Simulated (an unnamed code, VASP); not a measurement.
Two plane-wave programs on NiS4

Contents of POSCAR:

```
NiS4
1.0
   -3.7482900000      3.7482900000      3.3473750000
    3.7482900000     -3.7482900000      3.3473750000
    3.7482900000      3.7482900000     -3.3473750000
S Ni
8 2
Direct
    0.3520000000      0.7950000000      0.5570000000
    0.7950000000      0.7380000000      0.4430000000
    0.7380000000      0.7950000000      0.9430000000
    0.7950000000      0.3520000000      0.0570000000
    0.6480000000      0.2050000000      0.4430000000
    0.2050000000      0.6480000000      0.9430000000
    0.2620000000      0.2050000000      0.0570000000
    0.2050000000      0.2620000000      0.5570000000
    0.1250000000      0.8750000000      0.2500000000
    0.8750000000      0.1250000000      0.7500000000
```

File INCAR.step1:

```
SYSTEM = NiS4
PREC     = Accurate       ! precision mode
ENCUT    = 520            ! plane-wave cutoff, eV
ISMEAR   = -1             ! smearing method
SIGMA    = 0.1            ! smearing width, eV
LREAL    = .False.        ! projectors in reciprocal space
LASPH    = .True.         ! aspherical terms in the spheres
NELM     = 60             ! most SCF steps
NBANDS   = 45             ! bands
GGA      = PE             ! functional
ALGO     = Normal         ! electronic algorithm
EDIFF    = 1E-4           ! SCF threshold, eV
LWAVE    = .True.         ! write WAVECAR
LCHARG   = .False.        ! write CHGCAR
```

The input INCAR.step2:

```
SYSTEM = NiS4
PREC     = Accurate       ! precision mode
ENCUT    = 520            ! plane-wave cutoff, eV
EDIFF    = 1E-6           ! SCF threshold, eV
ISMEAR   = -1             ! smearing method
SIGMA    = 0.1            ! smearing width, eV
LREAL    = .False.        ! projectors in reciprocal space
LASPH    = .True.         ! aspherical terms in the spheres
NELM     = 60             ! most SCF steps
ALGO     = Normal         ! electronic algorithm
ISIF     = 2              ! what is computed and relaxed
LWAVE    = .False.        ! write WAVECAR
LCHARG   = .True.         ! write CHGCAR
METAGGA  = R2SCAN         ! meta-GGA
LMIXTAU  = .True.       
LELF     = .True.         ! ELF
LVHAR    = .True.       
NBANDS   = 45             ! bands
ISTART   = 1
```

KPOINTS

```
regular mesh
0
Gamma
  4 4 4
  0 0 0
```

Input for the unnamed code:

```yaml
crystal:
  lattice:
    - [-3.74829, 3.74829, 3.347375]
    - [3.74829, -3.74829, 3.347375]
    - [3.74829, 3.74829, -3.347375]
  atoms:
    - { symbol: S, position: [0.352, 0.795, 0.557] }
    - { symbol: S, position: [0.795, 0.738, 0.443] }
    - { symbol: S, position: [0.738, 0.795, 0.943] }
    - { symbol: S, position: [0.795, 0.352, 0.057] }
    - { symbol: S, position: [0.648, 0.205, 0.443] }
    - { symbol: S, position: [0.205, 0.648, 0.943] }
    - { symbol: S, position: [0.262, 0.205, 0.057] }
    - { symbol: S, position: [0.205, 0.262, 0.557] }
    - { symbol: Ni, position: [0.125, 0.875, 0.25] }
    - { symbol: Ni, position: [0.875, 0.125, 0.75] }
  symmetry: { tolerance: 0.0003 }
kpoints:
  mp_grid: { grid: [4, 4, 4], shift: [0, 0, 0] }
magnetization:
  spin_polarized: false
scf:
  occupations: { method: fermi_dirac }
hamiltonian:
  pseudopotentials: { kind: paw }
  xc: r2scan
basis:
  ecutwfc: 500
output:
  forces: true
  stress: true
  eigenvalues: true
```

Alike in both runs: task single point; functional r2SCAN; k mesh 4 × 4 × 4; no spin polarisation.

|  | VASP | unnamed code |
| --- | --- | --- |
| version | VASP 6.6.1 | unnamed code |
| potentials or method | VASP PAW PBE potentials, release 64 (S, Ni) | PAW plane waves |
| plane-wave cutoff (eV) | 520 | 500 |
| occupations | fermi-dirac, width 0.1 eV | fermi-dirac |
| valence electrons in the cell | 68 | 84 |

```tsv
	VASP	unnamed code	unnamed code less VASP
gap on the k mesh at the Fermi level (eV)	none	none	-
pressure (GPa)	-10.3	-10.1	+0.14
traceless stress, the component that is largest in VASP (GPa)	-5.76	-5.71	+0.053
rms of the force components (eV/Å)	0.407	0.405	-0.0011
```

VASP's potentials were made for PBE, not for r2SCAN. Atom by atom the forces differ by 0.006 eV/Å (rms over components). A gap of «none» marks a metal or a gap that the smearing closes. VASP's potentials hold 68 valence electrons a cell and the unnamed code's 84, so a difference there can come from the potentials and not from the codes.
